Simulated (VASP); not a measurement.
# WC (P-6m2) in VASP: further runs

WC is run at these levels: LDA; tasks: single point.

Program: VASP 6.6.1. These are calculated values, not measurements. Logs are shortened: lines on timing, memory, paths and dates and some standing lists are left out, and cuts for length are marked.

## 1. The cell of the first run

It takes space group P-6m2 (No. 187, hexagonal). Conventional cell: a = 2.900 Å, b = 2.900 Å, c = 2.830 Å, α = 90.00°, β = 90.00°, γ = 120.00°. W (site symmetry -6m2) has 6 C at 2.19 Å and 8 W at 2.83 to 2.90 Å within 3.0 Å. Within 3.0 Å of C (site symmetry -6m2) lie 6 W at 2.19 Å and 8 C at 2.83 to 2.90 Å.

## 2. Single point, LDA

INCAR reads:

```
SYSTEM = WC
PREC = Accurate
ENCUT = 600
EDIFF = 1E-6
ISMEAR = 0
SIGMA = 0.1
LREAL = .False.
LASPH = .True.
NELM = 120
ALGO = Normal
ISIF = 2
LWAVE = .False.
LCHARG = .True.
LELF = .True.
LVHAR = .True.
NBANDS = 16
GGA_COMPAT = .False.
```

KPOINTS reads:

```
Automatic mesh
0
Gamma
  9 9 6
  0 0 0
```

POSCAR reads:

```
WC
1.0
    2.9000000000      0.0000000000      0.0000000000
   -1.4500000000      2.5114737000      0.0000000000
    0.0000000000      0.0000000000      2.8300000000
W C
1 1
Direct
    0.0000000000      0.0000000000      0.0000000000
    0.3333333000      0.6666667000      0.5000000000
```

Potentials or basis: VASP PAW LDA potentials, release 64 (W_sv, C).

Run with:

```bash
$ cat potpaw_LDA.64/W_sv/POTCAR potpaw_LDA.64/C/POTCAR > POTCAR
$ mpirun -np 1 vasp_std > vasp.out
```

OUTCAR:

```text
SYSTEM = WC
   PREC = Accurate
   ENCUT = 600
   EDIFF = 1E-6
   ISMEAR = 0
   LREAL = .False.
   LASPH = .True.
   NELM = 120
   ISIF = 2

 ion  position               nearest neighbor table
   1  0.000  0.000  0.000-   2 2.19   2 2.19   2 2.19   2 2.19   2 2.19   2 2.19
   2  0.333  0.667  0.500-   1 2.19   1 2.19   1 2.19   1 2.19   1 2.19   1 2.19

  LATTYP: Found a hexagonal cell.
 ALAT       =     2.9000000000
 C/A-ratio  =     0.9758620690

  Lattice vectors:

 A1 = (   2.9000000000,   0.0000000000,   0.0000000000)
 A2 = (  -1.4500000000,   2.5114737000,   0.0000000000)
 A3 = (   0.0000000000,   0.0000000000,   2.8300000000)

Analysis of symmetry for initial positions (statically):
=====================================================================
 Subroutine PRICEL returns:
 Original cell was already a primitive cell.

 Routine SETGRP: Setting up the symmetry group for a
 hexagonal supercell.

 Subroutine GETGRP returns: Found 12 space group operations
 (whereof 12 operations were pure point group operations)
 out of a pool of 24 trial point group operations.

The static configuration has the point symmetry D_3h.

Analysis of symmetry for dynamics (positions and initial velocities):
=====================================================================
 Subroutine PRICEL returns:
 Original cell was already a primitive cell.

 Routine SETGRP: Setting up the symmetry group for a
 hexagonal supercell.

 Subroutine GETGRP returns: Found 12 space group operations
 (whereof 12 operations were pure point group operations)
 out of a pool of 24 trial point group operations.

The dynamic configuration has the point symmetry D_3h.

 Subroutine INISYM returns: Found 12 space group operations
 (whereof 12 operations are pure point group operations),
 and found     1 'primitive' translations

----------------------------------------------------------------------------------------

                                     Primitive cell

  volume of cell :      20.6117

  direct lattice vectors                    reciprocal lattice vectors
     2.900000000  0.000000000  0.000000000     0.344827586  0.199086297  0.000000000
    -1.450000000  2.511473700  0.000000000     0.000000000  0.398172595  0.000000000
     0.000000000  0.000000000  2.830000000     0.000000000  0.000000000  0.353356890

  length of vectors
     2.900000000  2.900000025  2.830000000     0.398172598  0.398172595  0.353356890

  position of ions in fractional coordinates (direct lattice)
     0.000000000  0.000000000  0.000000000
     0.333333300  0.666666700  0.500000000

  ion indices of the primitive-cell ions
   primitive index   ion index
                 1           1
                 2           2

----------------------------------------------------------------------------------------

 KPOINTS: Automatic mesh

Automatic generation of k-mesh.
 Grid dimensions read from file:
 generate k-points for:    9    9    6

 Generating k-lattice:

  Cartesian coordinates                     Fractional coordinates (reciprocal lattice)
     0.038314176  0.022120700  0.000000000     0.111111111  0.000000000  0.000000000
     0.000000000  0.044241399  0.000000000     0.000000000  0.111111111  0.000000000
     0.000000000  0.000000000  0.058892815     0.000000000  0.000000000  0.166666667

  Length of vectors
     0.044241400  0.044241399  0.058892815

  Shift w.r.t. Gamma in fractional coordinates (k-lattice)
     0.000000000  0.000000000  0.000000000

 Subroutine IBZKPT returns following result:
 ===========================================

 Found     48 irreducible k-points:

 Following reciprocal coordinates:
            Coordinates               Weight
  0.000000  0.000000  0.000000      1.000000
  0.111111  0.000000  0.000000      6.000000
  0.222222 -0.000000  0.000000      6.000000
  0.333333 -0.000000  0.000000      6.000000
  0.444444 -0.000000  0.000000      6.000000
  0.111111  0.111111  0.000000      6.000000
[... 16 lines left out ...]
  0.333333  0.222222  0.166667     24.000000
  0.333333  0.333333  0.166667      4.000000
 [... further k-points ...]
   k-points           NKPTS =     48   k-points in BZ     NKDIM =     48   number of bands    NBANDS=     16
   number of dos      NEDOS =    301   number of ions     NIONS =      2
   total plane-waves  NPLWV =  13824
   dimension x,y,z NGX =    24 NGY =   24 NGZ =   24
   dimension x,y,z NGXF=    48 NGYF=   48 NGZF=   48
   ions per type =               1   1
   NGX,Y,Z   is equivalent  to a cutoff of  13.76, 13.76, 14.10 a.u.
   NGXF,Y,Z  is equivalent  to a cutoff of  27.52, 27.52, 28.20 a.u.
 SYSTEM =  WC
   PREC   = accura    normal or accurate (medium, high low for compatibility)
   ISTART =      0    job   : 0-new  1-cont  2-samecut
   ICHARG =      2    charge: 1-file 2-atom 10-const
   ISPIN  =      1    spin polarized calculation?
   LNONCOLLINEAR =      F non collinear calculations
   LSORBIT =      F    spin-orbit coupling
   LASPH  =      T    aspherical Exc in radial PAW
   ENCUT  =  600.0 eV  44.10 Ry    6.64 a.u.   5.79  5.79  5.65*2*pi/ulx,y,z
   NELM   =    120;   NELMIN=  2; NELMDL= -5     # of ELM steps
   EDIFF  = 0.1E-05   stopping-criterion for ELM
   LREAL  =      F    real-space projection
   EDIFFG = 0.1E-04   stopping-criterion for IOM
   NSW    =      0    number of steps for IOM
   IBRION =     -1    ionic relax: 0-MD 1-quasi-New 2-CG
   NFREE  =      0    steps in history (QN), initial steepest desc. (CG)
   ISIF   =      2    stress and relaxation
   ISYM   =      2    0-nonsym 1-usesym 2-fastsym
   POTIM  = 0.5000    time-step for ionic-motion
   TEBEG  =    0.0;   TEEND  =   0.0 temperature during run
   PSTRESS=    0.0 pullay stress
   NELECT =      18.0000    total number of electrons
   NUPDOWN=      -1.0000    fix difference up-down
   EMIN   =  10.00;   EMAX   =-10.00  energy-range for DOS
   EFERMI =   0.00;   METHOD = LEGACY
   ISMEAR =     0;   SIGMA  =   0.10  broadening in eV -4-tet -1-fermi 0-gaus
   EFERMI_NEDOS =   21; number of points for ismear=-14 and -15
   IALGO  =     38    algorithm
   IMIX   =      4    mixing-type and parameters
     AMIX     =   0.40;   BMIX     =  1.00
     AMIX_MAG =   1.60;   BMIX_MAG =  1.00
  volume/ion in A,a.u.               =      10.31        69.55
  Fermi-wavevector in a.u.,A,eV,Ry     =   1.564809  2.957060 33.315592  2.448627
  Thomas-Fermi vector in A             =   2.667378
   LORBIT       =      0    0 simple, 1 ext, 2 COOP (PROOUT), +10 PAW based schemes
   GGA     = CA    functional components
   LHFCALC =     F    Hartree Fock is set to
   AEXX    =    0.0000 exact exchange contribution
   IVDW    =     0    specifies the selected vdW correction
   LEPSILON=     F    determine dielectric tensor
   LRPA    =     F    only Hartree local field effects (RPA)
 non-spin polarized calculation
 Gauss-broadening in eV      SIGMA  =   0.10
  energy-cutoff  :      600.00
  volume of cell :       20.61
 maximum number of plane-waves:       702
 NGX is ok and might be reduce to    24

 number of electron      18.0000001 magnetization

 Free energy of the ion-electron system (eV)
  ---------------------------------------------------
  ext. energy  EPLUGINS =         0.00000000
  ---------------------------------------------------
  free energy    TOTEN  =       -24.69133380 eV

  energy without entropy =      -24.68761116  energy(sigma->0) =      -24.68947248

 E-fermi :  11.1085     XC(G=0): -14.0157

 val. band max:       11.1054577526   @ k =   0.3333   0.2222   0.0000
 cond. band min:      11.1577782542   @ k =   0.4444  -0.0000   0.5000
 fundamental gap:      0.0523205015
 Fermi energy:        11.1085227410

 k-point     1 :       0.0000    0.0000    0.0000
  band No.  band energies     occupation
      1     -62.4356      2.00000
      2     -26.6881      2.00000
      3     -26.5679      2.00000
      4     -26.5679      2.00000
      5      -3.2492      2.00000
      6       6.7225      2.00000
[... 8 lines left out ...]
     15      25.5483      0.00000
     16      27.9130      0.00000

 k-point     2 :       0.1111    0.0000    0.0000
  band No.  band energies     occupation
      1     -62.4283      2.00000
      2     -26.6746      2.00000
      3     -26.6726      2.00000
      4     -26.5916      2.00000
      5      -2.9237      2.00000
      6       6.7315      2.00000
[... 8 lines left out ...]
     15      25.0123      0.00000
     16      28.5813      0.00000

 k-point     3 :       0.2222   -0.0000    0.0000
  band No.  band energies     occupation
      1     -62.4099      2.00000
      2     -26.9309      2.00000
      3     -26.6512      2.00000
      4     -26.6402      2.00000
      5      -2.0489      2.00000
      6       5.8347      2.00000
[... 8 lines left out ...]
     15      24.9637      0.00000
     16      29.4824      0.00000

 k-point     4 :       0.3333   -0.0000    0.0000
  band No.  band energies     occupation
      1     -62.3890      2.00000
      2     -27.2135      2.00000
      3     -26.7180      2.00000
      4     -26.6007      2.00000
      5      -0.9106      2.00000
      6       4.8144      2.00000
[... 8 lines left out ...]
     15      26.0917      0.00000
     16      27.9045      0.00000
[... 324 lines left out ...]
 k-point    22 :       0.2222    0.2222    0.1667
  band No.  band energies     occupation
      1     -62.3691      2.00000
      2     -27.2006      2.00000
      3     -26.8406      2.00000
      4     -26.7696      2.00000
      5      -0.0588      2.00000
      6       5.1267      2.00000
[... 8 lines left out ...]
     15      25.0868      0.00000
     16      27.7213      0.00000

 k-point    23 :       0.3333    0.2222    0.1667
  band No.  band energies     occupation
      1     -62.3587      2.00000
      2     -27.2627      2.00000
      3     -26.9502      2.00000
      4     -26.7471      2.00000
      5       0.5606      2.00000
      6       4.8239      2.00000
[... 8 lines left out ...]
     15      24.8898      0.00000
     16      27.9517      0.00000

 k-point    24 :       0.3333    0.3333    0.1667
  band No.  band energies     occupation
      1     -62.3550      2.00000
      2     -27.1655      2.00000
      3     -27.1099      2.00000
      4     -26.7392      2.00000
      5       0.7976      2.00000
      6       5.5467      2.00000
[... 8 lines left out ...]
     15      26.0730      0.00000
     16      27.4319      0.00000

 [... further k-points ...]

------------------------ aborting loop because EDIFF is reached ----------------------------------------

  FORCE on cell =-STRESS in cart. coord.  units (eV):
  Direction    XX          YY          ZZ          XY          YZ          ZX
  --------------------------------------------------------------------------------------
  -------------------------------------------------------------------------------------
  Total       -0.4623012     -0.4623013     -0.8634826     -0.0000000     -0.0000000     -0.0000000
  in kB      -35.9354077    -35.9354085    -67.1198690     -0.0000000     -0.0000000     -0.0000000
  external PRESSURE =     -46.3302284 kB  Pullay stress =       0.0000000 kB

 VOLUME and BASIS-vectors are now :
 -----------------------------------------------------------------------------
  energy-cutoff  :      600.00
  volume of cell :       20.61
      direct lattice vectors                 reciprocal lattice vectors
     2.900000000  0.000000000  0.000000000     0.344827586  0.199086297  0.000000000
    -1.450000000  2.511473700  0.000000000     0.000000000  0.398172595  0.000000000
     0.000000000  0.000000000  2.830000000     0.000000000  0.000000000  0.353356890

 POSITION                                       TOTAL-FORCE (eV/Angst)
 -----------------------------------------------------------------------------------
      0.00000      0.00000      0.00000         0.000000      0.000000      0.000000
     -0.00000      1.67432      1.41500        -0.000000     -0.000000      0.000000
 -----------------------------------------------------------------------------------
    total drift:                                0.000032     -0.000019     -0.000000

  FREE ENERGIE OF THE ION-ELECTRON SYSTEM (eV)
  ---------------------------------------------------
  free  energy   TOTEN  =       -24.6913338021 eV

  energy  without entropy=      -24.6876111570  energy(sigma->0) =      -24.68947248
```

Wall time 17 s (1 thread of AMD EPYC 7R43 (Zen 3), shared host); peak memory 0.11 GiB.

What came out:

```
Free energy            : -24.6913 eV
Pressure               : -4.6 GPa
Band gap on the k mesh : zero (bands 9 and 10 overlap by 1.19 eV)
```

Caveat: the k points lie up to 0.37 Å⁻¹ apart, too coarse for converged energies and pressures of a metal; spin-orbit coupling is left out, which moves the levels of the heavy elements.

## 3. Single point, LDA

This run uses another cell than the first one, of 10.13 Å³/atom.

INCAR is that of step 2.

KPOINTS reads:

```
regular mesh
0
Gamma
  18 18 14
  0 0 0
```

POSCAR reads:

```
WC
1.0
    2.8839006066      0.0000000000      0.0000000000
   -1.4419503033      2.4975311873      0.0000000000
    0.0000000000      0.0000000000      2.8128817826
W C
1 1
Direct
    0.0000000000      0.0000000000      0.0000000000
    0.3333333333      0.6666666667      0.5000000000
```

Potentials or basis: VASP PAW LDA potentials, release 64 (W_sv, C).

Run with:

```bash
$ cat potpaw_LDA.64/W_sv/POTCAR potpaw_LDA.64/C/POTCAR > POTCAR
$ mpirun -np 1 vasp_std > vasp.out
```

Wall time 99 s (1 thread of AMD EPYC 7R43 (Zen 3), shared host); peak memory 0.19 GiB.

Results (log left out):

```
Free energy            : -24.7015 eV
Pressure               : 2.5 GPa
Band gap on the k mesh : zero (bands 9 and 10 overlap by 1.26 eV)
```

Stress tensor (GPa, compression positive):
```
2.30 0.00 0.00
0.00 2.30 0.00
0.00 0.00 2.77
```

Levels at points of the mesh, in eV from the Fermi level:
| k point | band 6 | band 7 | band 8 | band 9 | band 10 | band 11 | band 12 | band 13 |
| --- | --- | --- | --- | --- | --- | --- | --- | --- |
| (0.00, 0.00, 0.00) | -4.48 | -3.46 | -3.46 | 0.12 | 3.28 | 3.28 | 5.72 | 5.72 |
| (0.50, 0.00, 0.00) | -7.08 | -3.74 | -3.70 | -0.46 | 2.36 | 4.62 | 5.01 | 6.95 |
| (0.00, 0.00, 0.50) | -8.77 | -2.11 | -2.11 | -0.66 | -0.66 | 3.75 | 4.54 | 4.54 |
| (0.50, 0.00, 0.50) | -6.60 | -4.47 | -4.17 | 0.38 | 4.53 | 5.46 | 6.89 | 9.37 |

Caveat: spin-orbit coupling is left out, which moves the levels of the heavy elements.

The gap in the log of VASP goes by the Fermi energy; the results here count the filled bands.